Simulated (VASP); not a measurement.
# TiN (Fm-3m) in VASP: single point with PBE+D3(BJ)

Aim: the single point of TiN with PBE+D3(BJ).

All numbers are computed with VASP 6.6.1; they aren't measurements. Logs are shortened: lines on timing, memory, paths and dates and some standing lists are left out, and cuts for length are marked.

## 1. The cell of the first run

It takes space group Fm-3m (No. 225, cubic). Conventional cell: a = 4.205 Å, b = 4.205 Å, c = 4.205 Å, α = 90.00°, β = 90.00°, γ = 90.00°. Within 2.8 Å of Ti (site symmetry m-3m) lie 6 N at 2.10 Å. N (site symmetry m-3m) has 6 Ti at 2.10 Å within 2.8 Å.

## 2. Single point, PBE+D3(BJ)

The input, INCAR:

```
SYSTEM = TiN
  PREC = Accurate
  ENCUT = 600
  EDIFF = 1E-6
  ISMEAR = 0
  SIGMA = 0.1
  LREAL = .False.
  LASPH = .True.
  NELM = 120
  ALGO = Normal
  ISIF = 2
  LWAVE = .False.
  LCHARG = .True.
  GGA = PE
  IVDW = 12
  LELF = .True.
  LVHAR = .True.
  NBANDS = 16
  GGA_COMPAT = .False.
```

The input, KPOINTS:

```
Automatic mesh
0
Gamma
  18 18 18
  0 0 0
```

The input, POSCAR:

```
TiN
1.0
    0.0000000000      2.1027307804      2.1027307804
    2.1027307804      0.0000000000      2.1027307804
    2.1027307804      2.1027307804      0.0000000000
Ti N
1 1
Direct
    0.0000000000      0.0000000000      0.0000000000
    0.5000000000      0.5000000000      0.5000000000
```

Potentials or basis: VASP PAW PBE potentials, release 64 (Ti_sv, N).

Started as:

```sh
> cat potpaw_PBE.64/Ti_sv/POTCAR potpaw_PBE.64/N/POTCAR > POTCAR
> mpirun -np 1 vasp_std > vasp.out
```

OUTCAR:

```text
SYSTEM = TiN
   PREC = Accurate
   ENCUT = 600
   EDIFF = 1E-6
   ISMEAR = 0
   LREAL = .False.
   LASPH = .True.
   NELM = 120
   ISIF = 2
   GGA = PE
   IVDW = 12
 IVDW          = 12

 ion  position               nearest neighbor table
   1  0.000  0.000  0.000-   2 2.10   2 2.10   2 2.10   2 2.10   2 2.10   2 2.10
   2  0.500  0.500  0.500-   1 2.10   1 2.10   1 2.10   1 2.10   1 2.10   1 2.10

  LATTYP: Found a face centered cubic cell.
 ALAT       =     4.2054615608

  Lattice vectors:

 A1 = (   0.0000000000,   2.1027307804,   2.1027307804)
 A2 = (   2.1027307804,   0.0000000000,   2.1027307804)
 A3 = (   2.1027307804,   2.1027307804,   0.0000000000)

Analysis of symmetry for initial positions (statically):
=====================================================================
 Subroutine PRICEL returns:
 Original cell was already a primitive cell.

 Routine SETGRP: Setting up the symmetry group for a
 face centered cubic supercell.

 Subroutine GETGRP returns: Found 48 space group operations
 (whereof 48 operations were pure point group operations)
 out of a pool of 48 trial point group operations.

The static configuration has the point symmetry O_h .

Analysis of symmetry for dynamics (positions and initial velocities):
=====================================================================
 Subroutine PRICEL returns:
 Original cell was already a primitive cell.

 Routine SETGRP: Setting up the symmetry group for a
 face centered cubic supercell.

 Subroutine GETGRP returns: Found 48 space group operations
 (whereof 48 operations were pure point group operations)
 out of a pool of 48 trial point group operations.

The dynamic configuration has the point symmetry O_h .

 Subroutine INISYM returns: Found 48 space group operations
 (whereof 48 operations are pure point group operations),
 and found     1 'primitive' translations

----------------------------------------------------------------------------------------

                                     Primitive cell

  volume of cell :      18.5944

  direct lattice vectors                    reciprocal lattice vectors
     0.000000000  2.102730780  2.102730780    -0.237786028  0.237786028  0.237786028
     2.102730780  0.000000000  2.102730780     0.237786028 -0.237786028  0.237786028
     2.102730780  2.102730780  0.000000000     0.237786028  0.237786028 -0.237786028

  length of vectors
     2.973710388  2.973710388  2.973710388     0.411857482  0.411857482  0.411857482

  position of ions in fractional coordinates (direct lattice)
     0.000000000  0.000000000  0.000000000
     0.500000000  0.500000000  0.500000000

  ion indices of the primitive-cell ions
   primitive index   ion index
                 1           1
                 2           2

----------------------------------------------------------------------------------------

 KPOINTS: Automatic mesh

Automatic generation of k-mesh.
 Grid dimensions read from file:
 generate k-points for:   18   18   18

 Generating k-lattice:

  Cartesian coordinates                     Fractional coordinates (reciprocal lattice)
    -0.013210335  0.013210335  0.013210335     0.055555556  0.000000000  0.000000000
     0.013210335 -0.013210335  0.013210335     0.000000000  0.055555556  0.000000000
     0.013210335  0.013210335 -0.013210335     0.000000000  0.000000000  0.055555556

  Length of vectors
     0.022880971  0.022880971  0.022880971

  Shift w.r.t. Gamma in fractional coordinates (k-lattice)
     0.000000000  0.000000000  0.000000000

 Subroutine IBZKPT returns following result:
 ===========================================

 Found    195 irreducible k-points:

 Following reciprocal coordinates:
            Coordinates               Weight
  0.000000  0.000000  0.000000      1.000000
  0.055556  0.000000  0.000000      8.000000
  0.111111  0.000000  0.000000      8.000000
  0.166667  0.000000  0.000000      8.000000
  0.222222  0.000000  0.000000      8.000000
  0.277778  0.000000  0.000000      8.000000
[... 16 lines left out ...]
 -0.277778  0.055556  0.000000     24.000000
 -0.222222  0.055556  0.000000     24.000000
 [... further k-points ...]
   k-points           NKPTS =    195   k-points in BZ     NKDIM =    195   number of bands    NBANDS=     16
   number of dos      NEDOS =    301   number of ions     NIONS =      2
   total plane-waves  NPLWV =  13824
   dimension x,y,z NGX =    24 NGY =   24 NGZ =   24
   dimension x,y,z NGXF=    48 NGYF=   48 NGZF=   48
   ions per type =               1   1
   NGX,Y,Z   is equivalent  to a cutoff of  13.42, 13.42, 13.42 a.u.
   NGXF,Y,Z  is equivalent  to a cutoff of  26.83, 26.83, 26.83 a.u.
 SYSTEM =  TiN
   PREC   = accura    normal or accurate (medium, high low for compatibility)
   ISTART =      0    job   : 0-new  1-cont  2-samecut
   ICHARG =      2    charge: 1-file 2-atom 10-const
   ISPIN  =      1    spin polarized calculation?
   LNONCOLLINEAR =      F non collinear calculations
   LSORBIT =      F    spin-orbit coupling
   LASPH  =      T    aspherical Exc in radial PAW
   ENCUT  =  600.0 eV  44.10 Ry    6.64 a.u.   5.94  5.94  5.94*2*pi/ulx,y,z
   NELM   =    120;   NELMIN=  2; NELMDL= -5     # of ELM steps
   EDIFF  = 0.1E-05   stopping-criterion for ELM
   LREAL  =      F    real-space projection
   EDIFFG = 0.1E-04   stopping-criterion for IOM
   NSW    =      0    number of steps for IOM
   IBRION =     -1    ionic relax: 0-MD 1-quasi-New 2-CG
   NFREE  =      0    steps in history (QN), initial steepest desc. (CG)
   ISIF   =      2    stress and relaxation
   ISYM   =      2    0-nonsym 1-usesym 2-fastsym
   POTIM  = 0.5000    time-step for ionic-motion
   TEBEG  =    0.0;   TEEND  =   0.0 temperature during run
   PSTRESS=    0.0 pullay stress
   NELECT =      17.0000    total number of electrons
   NUPDOWN=      -1.0000    fix difference up-down
   EMIN   =  10.00;   EMAX   =-10.00  energy-range for DOS
   EFERMI =   0.00;   METHOD = LEGACY
   ISMEAR =     0;   SIGMA  =   0.10  broadening in eV -4-tet -1-fermi 0-gaus
   EFERMI_NEDOS =   21; number of points for ismear=-14 and -15
   IALGO  =     38    algorithm
   IMIX   =      4    mixing-type and parameters
     AMIX     =   0.40;   BMIX     =  1.00
     AMIX_MAG =   1.60;   BMIX_MAG =  1.00
  volume/ion in A,a.u.               =       9.30        62.74
  Fermi-wavevector in a.u.,A,eV,Ry     =   1.588903  3.002592 34.349455  2.524614
  Thomas-Fermi vector in A             =   2.687835
   LORBIT       =      0    0 simple, 1 ext, 2 COOP (PROOUT), +10 PAW based schemes
   GGA     = PE    functional components
   LHFCALC =     F    Hartree Fock is set to
   AEXX    =    0.0000 exact exchange contribution
   IVDW    =    12    specifies the selected vdW correction
   LEPSILON=     F    determine dielectric tensor
   LRPA    =     F    only Hartree local field effects (RPA)
 non-spin polarized calculation
 Gauss-broadening in eV      SIGMA  =   0.10
  energy-cutoff  :      600.00
  volume of cell :       18.59
 maximum number of plane-waves:       636
   NGX = 11   NGY = 11   NGZ = 11

 number of electron      16.9999998 magnetization

 Free energy of the ion-electron system (eV)
  ---------------------------------------------------
  ext. energy  EPLUGINS =         0.00000000
  ---------------------------------------------------
  free energy    TOTEN  =       -19.62298606 eV

  energy without entropy =      -19.61890120  energy(sigma->0) =      -19.62094363

 E-fermi :  11.8048     XC(G=0): -13.1630

 val. band max:       11.7715556311   @ k =  -0.1667   0.1111   0.0000
 cond. band min:      11.8109184055   @ k =   0.1111   0.0556   0.0000
 fundamental gap:      0.0393627745
 Fermi energy:        11.8047705457

 k-point     1 :       0.0000    0.0000    0.0000
  band No.  band energies     occupation
      1     -46.0307      2.00000
      2     -21.9912      2.00000
      3     -21.9912      2.00000
      4     -21.9912      2.00000
      5      -5.4607      2.00000
      6       9.7227      2.00000
[... 8 lines left out ...]
     15      25.0544      0.00000
     16      31.8991      0.00000

 k-point     2 :       0.0556    0.0000    0.0000
  band No.  band energies     occupation
      1     -46.0275      2.00000
      2     -22.0137      2.00000
      3     -21.9930      2.00000
      4     -21.9930      2.00000
      5      -5.3976      2.00000
      6       9.3497      2.00000
[... 8 lines left out ...]
     15      25.1123      0.00000
     16      31.8101      0.00000

 k-point     3 :       0.1111    0.0000    0.0000
  band No.  band energies     occupation
      1     -46.0181      2.00000
      2     -22.0782      2.00000
      3     -21.9983      2.00000
      4     -21.9983      2.00000
      5      -5.2132      2.00000
      6       8.5519      2.00000
[... 8 lines left out ...]
     15      25.2128      0.00000
     16      31.5317      0.00000

 k-point     4 :       0.1667    0.0000    0.0000
  band No.  band energies     occupation
      1     -46.0038      2.00000
      2     -22.1756      2.00000
      3     -22.0063      2.00000
      4     -22.0063      2.00000
      5      -4.9218      2.00000
      6       7.6076      2.00000
[... 8 lines left out ...]
     15      25.1957      0.00000
     16      30.9721      0.00000
[... 324 lines left out ...]
 k-point    22 :      -0.3333    0.0556    0.0000
  band No.  band energies     occupation
      1     -45.9425      2.00000
      2     -22.5571      2.00000
      3     -22.0626      2.00000
      4     -22.0331      2.00000
      5      -3.5352      2.00000
      6       4.6225      2.00000
[... 8 lines left out ...]
     15      25.0784      0.00000
     16      27.5415      0.00000

 k-point    23 :      -0.2778    0.0556    0.0000
  band No.  band energies     occupation
      1     -45.9592      2.00000
      2     -22.4530      2.00000
      3     -22.0544      2.00000
      4     -22.0217      2.00000
      5      -3.9523      2.00000
      6       5.3734      2.00000
[... 8 lines left out ...]
     15      24.8725      0.00000
     16      28.3277      0.00000

 k-point    24 :      -0.2222    0.0556    0.0000
  band No.  band energies     occupation
      1     -45.9777      2.00000
      2     -22.3355      2.00000
      3     -22.0435      2.00000
      4     -22.0107      2.00000
      5      -4.3765      2.00000
      6       6.2302      2.00000
[... 8 lines left out ...]
     15      24.9555      0.00000
     16      29.1722      0.00000

 [... further k-points ...]

------------------------ aborting loop because EDIFF is reached ----------------------------------------

 Edisp (eV)   -0.96157

 E8    (eV) :    -0.4060

  FORCE on cell =-STRESS in cart. coord.  units (eV):
  Direction    XX          YY          ZZ          XY          YZ          ZX
  --------------------------------------------------------------------------------------
  -------------------------------------------------------------------------------------
  Total       0.04432     0.04432     0.04432    -0.00000     0.00000    -0.00000
  in kB       3.81920     3.81920     3.81920    -0.00000     0.00000    -0.00000
  external pressure =        3.82 kB  Pullay stress =        0.00 kB

 VOLUME and BASIS-vectors are now :
 -----------------------------------------------------------------------------
  energy-cutoff  :      600.00
  volume of cell :       18.59
      direct lattice vectors                 reciprocal lattice vectors
     0.000000000  2.102730780  2.102730780    -0.237786028  0.237786028  0.237786028
     2.102730780  0.000000000  2.102730780     0.237786028 -0.237786028  0.237786028
     2.102730780  2.102730780  0.000000000     0.237786028  0.237786028 -0.237786028

 POSITION                                       TOTAL-FORCE (eV/Angst)
 -----------------------------------------------------------------------------------
      0.00000      0.00000      0.00000        -0.000000     -0.000000     -0.000000
      2.10273      2.10273      2.10273         0.000000      0.000000      0.000000
 -----------------------------------------------------------------------------------
    total drift:                                0.000000     -0.000000     -0.000000

  FREE ENERGIE OF THE ION-ELECTRON SYSTEM (eV)
  ---------------------------------------------------
  free  energy   TOTEN  =       -20.5845525918 eV

  energy  without entropy=      -20.5804677250  energy(sigma->0) =      -20.58251016
```

Run time: 33 s. Hardware: 1 thread of Intel Xeon 8481C, shared host; peak memory 0.21 GiB.

Results:

```yaml
Free_energy: -20.5846 eV
Pressure: 0.4 GPa
Band_gap_on_the_k_mesh: zero (an odd number of electrons rules out a gap without spin polarisation)
Dispersion_energy_per_atom: -0.481 eV
```

Levels at points of the mesh, in eV from the Fermi level:
| k point | band 7 | band 8 | band 9 | band 10 | band 11 | band 12 |
| --- | --- | --- | --- | --- | --- | --- |
| (0.00, 0.00, 0.00) | -2.08 | -2.08 | -0.64 | -0.64 | -0.64 | 0.60 |
| (0.50, 0.00, 0.00) | -5.62 | -5.62 | 1.75 | 1.75 | 2.45 | 5.93 |
| (0.50, 0.50, 0.00) | -3.27 | -3.27 | -3.18 | 1.70 | 2.48 | 2.48 |

Caveat: an odd number of electrons without spin polarisation forces a metal; a magnetic or distorted state may lie lower.

The gap in the log of VASP goes by the Fermi energy; the results here count the filled bands.